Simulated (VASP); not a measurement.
# CaO (Fm-3m) in VASP: further runs, part 2 of 2

VASP 6.6.1. Earlier steps stand in the parts before.

## (3) Elastic constants, LDA

This run uses another cell than the first one, of 13.04 Å³/atom.

Contents of INCAR:

```
SYSTEM = CaO
  ALGO = Normal
  EDIFF = 1E-8
  ENCUT = 600
  IBRION = 6
  ISIF = 3
  ISMEAR = 0
  LASPH = .True.
  LCHARG = .True.
  LREAL = .False.
  LWAVE = .False.
  NELM = 60
  NFREE = 2
  NSW = 1
  POTIM = 0.015
  PREC = Accurate
  SIGMA = 0.01
```

Contents of KPOINTS:

```
k-points
0
Gamma
  8 8 8
  0 0 0
```

Contents of POSCAR:

```
CaO
1.0
    0.0000000000      2.3539483568      2.3539483568
    2.3539483568      0.0000000000      2.3539483568
    2.3539483568      2.3539483568      0.0000000000
Ca O
1 1
Direct
    0.0000000000      0.0000000000      0.0000000000
    0.5000000000      0.5000000000      0.5000000000
```

Potentials or basis: VASP PAW LDA potentials, release 64 (Ca_sv, O).

Launch:

```
$ cat potpaw_LDA.64/Ca_sv/POTCAR potpaw_LDA.64/O/POTCAR > POTCAR
$ mpirun -np 1 vasp_std > vasp.out
```

OUTCAR:

```text
SYSTEM = CaO
   EDIFF = 1E-8
   ENCUT = 600
   IBRION = 6
   ISIF = 3
   ISMEAR = 0
   LASPH = .True.
   LREAL = .False.
   NELM = 60
   NFREE = 2
   NSW = 1
   POTIM = 0.015
   PREC = Accurate

 ion  position               nearest neighbor table
   1  0.000  0.000  0.000-   2 2.35   2 2.35   2 2.35   2 2.35   2 2.35   2 2.35
   2  0.500  0.500  0.500-   1 2.35   1 2.35   1 2.35   1 2.35   1 2.35   1 2.35

  LATTYP: Found a face centered cubic cell.
 ALAT       =     4.7078967136

  Lattice vectors:

 A1 = (   0.0000000000,   2.3539483568,   2.3539483568)
 A2 = (   2.3539483568,   0.0000000000,   2.3539483568)
 A3 = (   2.3539483568,   2.3539483568,   0.0000000000)

Analysis of symmetry for initial positions (statically):
=====================================================================
 Subroutine PRICEL returns:
 Original cell was already a primitive cell.

 Routine SETGRP: Setting up the symmetry group for a
 face centered cubic supercell.

 Subroutine GETGRP returns: Found 48 space group operations
 (whereof 48 operations were pure point group operations)
 out of a pool of 48 trial point group operations.

The static configuration has the point symmetry O_h .

Analysis of symmetry for dynamics (positions and initial velocities):
=====================================================================
 Subroutine PRICEL returns:
 Original cell was already a primitive cell.

 Routine SETGRP: Setting up the symmetry group for a
 face centered cubic supercell.

 Subroutine GETGRP returns: Found 48 space group operations
 (whereof 48 operations were pure point group operations)
 out of a pool of 48 trial point group operations.

The dynamic configuration has the point symmetry O_h .

 Subroutine INISYM returns: Found 48 space group operations
 (whereof 48 operations are pure point group operations),
 and found     1 'primitive' translations

----------------------------------------------------------------------------------------

                                     Primitive cell

  volume of cell :      26.0868

  direct lattice vectors                    reciprocal lattice vectors
     0.000000000  2.353948357  2.353948357    -0.212409078  0.212409078  0.212409078
     2.353948357  0.000000000  2.353948357     0.212409078 -0.212409078  0.212409078
     2.353948357  2.353948357  0.000000000     0.212409078  0.212409078 -0.212409078

  length of vectors
     3.328985691  3.328985691  3.328985691     0.367903315  0.367903315  0.367903315

  position of ions in fractional coordinates (direct lattice)
     0.000000000  0.000000000  0.000000000
     0.500000000  0.500000000  0.500000000

  ion indices of the primitive-cell ions
[... 305 lines left out ...]

 number of electron      15.9999999 magnetization

 Free energy of the ion-electron system (eV)
  ---------------------------------------------------
  ext. energy  EPLUGINS =         0.00000000
  ---------------------------------------------------
  free energy    TOTEN  =       -14.22263825 eV

  energy without entropy =      -14.22263825  energy(sigma->0) =      -14.22263825

 E-fermi :   2.4256     XC(G=0): -11.3376

 val. band max:        2.3839365756   @ k =   0.0000   0.0000   0.0000
 cond. band min:       5.8050950730   @ k =   0.0000   0.5000   0.5000
 fundamental gap:      3.4211584974
 Fermi energy:         2.4256437887

 k-point     1 :       0.0000    0.0000    0.0000
  band No.  band energies     occupation
      1     -34.4377      2.00000
      2     -15.4308      2.00000
      3     -15.4304      2.00000
      4     -15.4304      2.00000
      5     -12.9452      2.00000
      6       2.3839      2.00000
      7       2.3839      2.00000
      8       2.3839      2.00000
      9       7.4679      0.00000
     10       8.6341      0.00000
     11       8.6352      0.00000
     12       8.6352      0.00000
[... 331 lines left out ...]
 k-point    24 :      -0.3750    0.2500    0.1250
  band No.  band energies     occupation
      1     -34.2679      2.00000
      2     -16.6172      2.00000
      3     -15.7435      2.00000
      4     -15.5932      2.00000
      5     -11.7751      2.00000
      6       0.1828      2.00000
      7       1.1740      2.00000
      8       1.2164      2.00000
      9       9.2629      0.00000
     10       9.3374      0.00000
     11      11.4686      0.00000
     12      11.7761      0.00000

 [... further k-points ...]

------------------------ aborting loop because EDIFF is reached ----------------------------------------

  FORCE on cell =-STRESS in cart. coord.  units (eV):
  Direction    XX          YY          ZZ          XY          YZ          ZX
  --------------------------------------------------------------------------------------
  -------------------------------------------------------------------------------------
  Total        0.1429025      0.1354834      0.1354834      0.0000000      0.0000000      0.0000000
  in kB        8.7766659      8.3210073      8.3210073      0.0000000      0.0000000      0.0000000
  external PRESSURE =       8.4728935 kB  Pullay stress =       0.0000000 kB
[... 17 lines left out ...]
  FREE ENERGIE OF THE ION-ELECTRON SYSTEM (eV)
  ---------------------------------------------------
  free  energy   TOTEN  =       -14.2226382460 eV

  energy  without entropy=      -14.2226382460  energy(sigma->0) =      -14.22263825

 INTERNAL STRAIN TENSORS FROM STRAINED CELLS
 ============================================

 INTERNAL STRAIN TENSOR FOR ION    1 for displacements in x,y,z  (eV/Angst):
          X           Y           Z          XY          YZ          ZX
  --------------------------------------------------------------------------------
  x    -0.00000     0.00000    -0.00000     0.00000    -0.00000    -0.00000
  y     0.00000     0.00000     0.00000     0.00000     0.00000     0.00000
  z    -0.00000    -0.00000    -0.00000     0.00000     0.00000     0.00000

 INTERNAL STRAIN TENSORS FROM DISPLACED ATOMS
 ============================================

 INTERNAL STRAIN TENSOR FOR ION    1 for displacements in x,y,z  (eV/Angst):
          X           Y           Z          XY          YZ          ZX
  --------------------------------------------------------------------------------
  x     0.00000     0.00000     0.00000     0.00000     0.00000     0.00000
  y     0.00000     0.00000     0.00000     0.00000     0.00000     0.00000
  z     0.00000     0.00000     0.00000     0.00000     0.00000     0.00000

 INTERNAL STRAIN TENSOR FOR ION    2 for displacements in x,y,z  (eV/Angst):
          X           Y           Z          XY          YZ          ZX
  --------------------------------------------------------------------------------
  x     0.00000     0.00000     0.00000     0.00000     0.00000     0.00000
  y     0.00000     0.00000     0.00000     0.00000     0.00000     0.00000
  z     0.00000     0.00000     0.00000     0.00000     0.00000     0.00000

 Eigenvectors and eigenvalues of the dynamical matrix
 ----------------------------------------------------

   1 f  =    8.958390 THz    56.287225 2PiTHz  298.819731 cm-1    37.048908 meV
             X         Y         Z           dx          dy          dz
      0.000000  0.000000  0.000000    -0.534398    0.000000    0.000000
      2.353948  2.353948  2.353948     0.845233    0.000000    0.000000
[... 21 lines left out ...]
   6 f/i=    0.002627 THz     0.016506 2PiTHz    0.087627 cm-1     0.010864 meV
             X         Y         Z           dx          dy          dz
      0.000000  0.000000  0.000000    -0.845233    0.000000    0.000000
      2.353948  2.353948  2.353948    -0.534398    0.000000    0.000000

--------------------------------------------------------------------------------------------------------

 ELASTIC MODULI CONTR FROM IONIC RELAXATION (kBar)
 Direction    XX          YY          ZZ          XY          YZ          ZX
 --------------------------------------------------------------------------------
 XX           0.0000      0.0000      0.0000      0.0000      0.0000      0.0000
 YY           0.0000      0.0000      0.0000      0.0000      0.0000      0.0000
 ZZ           0.0000      0.0000      0.0000      0.0000      0.0000      0.0000
 XY           0.0000      0.0000      0.0000      0.0000      0.0000      0.0000
 YZ           0.0000      0.0000      0.0000      0.0000      0.0000      0.0000
 ZX           0.0000      0.0000      0.0000      0.0000      0.0000      0.0000
 --------------------------------------------------------------------------------

 TOTAL ELASTIC MODULI (kBar)
 Direction    XX          YY          ZZ          XY          YZ          ZX
 --------------------------------------------------------------------------------
 XX        2695.4705    624.0427    624.0427     -0.0000      0.0000      0.0000
 YY         624.0427   2695.4705    624.0427     -0.0000     -0.0000      0.0000
 ZZ         624.0427    624.0427   2695.4705      0.0000      0.0000     -0.0000
 XY          -0.0000     -0.0000      0.0000    790.0243      0.0000      0.0000
 YZ           0.0000     -0.0000      0.0000      0.0000    790.0243      0.0000
 ZX           0.0000      0.0000     -0.0000      0.0000      0.0000    790.0243
 --------------------------------------------------------------------------------
```

stdout:

```text
POSCAR found type information on POSCAR CaO
 POSCAR found :  2 types and       2 ions
 scaLAPACK will be used
 LDA part: xc-table for (Slater(with rela. corr.)+CA(PZ))
 , standard interpolation
 POSCAR, INCAR and KPOINTS ok, starting setup
 FFT: planning ... GRIDC
 FFT: planning ... GRID_SOFT
 FFT: planning ... GRID
 WAVECAR not read
 entering main loop
 Found     2 degrees of freedom:
 Adding 6 more for cell shape distortion
 Finite differences POTIM= 0.01500 DOF=   8
 bond charge predicted
 Finite differences progress:
 bond charge predicted
 Finite differences progress:
 bond charge predicted
 Finite differences progress:
 bond charge predicted
 Finite differences progress:
 bond charge predicted
 Finite differences progress:
 bond charge predicted
 Finite differences progress:
 bond charge predicted
 Finite differences progress:
 bond charge predicted
 Finite differences progress:
 bond charge predicted
 Finite differences progress:
 bond charge predicted
 Finite differences progress:
 bond charge predicted
 Finite differences progress:
 bond charge predicted
 Finite differences progress:
 bond charge predicted
 Finite differences progress:
 bond charge predicted
 Finite differences progress:
 bond charge predicted
 Finite differences progress:
 bond charge predicted
 Finite differences progress:
```

Wall time 5.7 min (1 thread of Oxide Virtual Turin-like, shared host); peak memory 0.21 GiB.

Results:

* Elastic constants C11, C12, C44: 270, 63, 79 GPa
* Voigt bulk modulus: 132 GPa
* Highest phonon frequency at Γ, LO-TO splitting left out: 299 cm⁻¹

Phonon frequencies in cm⁻¹ (negative: imaginary):
| q point | frequencies |
| --- | --- |
| (0.000, 0.000, 0.000) | 0 0 0 299 299 299 |

Elastic tensor in Voigt notation (GPa, in the Cartesian axes of the cell as first typed):
```
270  63  63   0   0   0
 63 270  63   0   0   0
 63  63 270   0   0   0
  0   0   0  79   0   0
  0   0   0   0  79   0
  0   0   0   0   0  79
```

Clamped-ion elastic tensor (GPa):
```
270  63  63   0   0   0
 63 270  63   0   0   0
 63  63 270   0   0   0
  0   0   0  79   0   0
  0   0   0   0  79   0
  0   0   0   0   0  79
```

Note on the elastic constants: the cell is under a pressure of 0.84 GPa, the mean of the first three numbers on the first "in kB" line of OUTCAR. That line isn't among those quoted here. By convention, VASP's IBRION = 6 tables give the curvature of the energy in logarithmic strain, while the moduli and stability follow from the slopes of stress against strain. In a stressed cell the two differ by the pressure in the nine constants of the upper-left block (C11, C12, …, C33). So 0.84 GPa was added to those nine, and the others, such as C44, are unchanged. The table in the OUTCAR excerpt is as VASP printed it.
